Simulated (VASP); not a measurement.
Wanted: the native input for a VASP 6.6.1 run.

| Item | Value |
| --- | --- |
| Task | single point |
| Functional | PBEsol |
| Potentials or basis | VASP PAW PBE potentials, release 64 (Os) |
| Cutoff | 520 eV |
| k mesh | 22 × 22 × 12 |
| Occupations | fermi-dirac, width 0.1 eV |
| Spin | no spin polarisation |
| Dipole correction | no |
| Further INCAR settings | ALGO = Normal; EDIFF = 1e-06; NBANDS = 15 |

The structure of Os lies in POSCAR:

```
Os
1.0
    2.7302253436      0.0000000000      0.0000000000
   -1.3651126718      2.3644445056      0.0000000000
    0.0000000000      0.0000000000      4.3046376656
Os
2
Direct
    0.3333333333      0.6666666667      0.2500000000
    0.6666666667      0.3333333333      0.7500000000
```

One way to write it, as run:

INCAR

```
PREC = Accurate
ENCUT = 520
EDIFF = 1E-6
ISMEAR = -1
SIGMA = 0.1
LREAL = False
LASPH = True
NELM = 80
ALGO = Normal
ISIF = 2
LWAVE = False
LCHARG = False
GGA = PS
NBANDS = 15
```

KPOINTS

```
Automatic mesh
0
Gamma
  22 22 12
```

Potentials or basis: VASP PAW PBE potentials, release 64 (Os).

Launch:

```bash
$ cat potpaw_PBE.64/Os/POTCAR > POTCAR
$ mpirun -np 1 vasp_std > vasp.out
```

It gave:

| Property | Result |
| --- | --- |
| Pressure | 0.5 GPa |
| Band gap on the k mesh | zero (bands 8 and 9 overlap by 3.96 eV) |

Caveat: the PAW data sets were made with another functional, which shifts forces and pressure a little; spin-orbit coupling is left out, which moves the levels of the heavy elements.

It took 67 s on 1 thread of AMD EPYC 7R43 64-Core Processor (Zen 3) (shared host), peak memory 0.21 GiB.
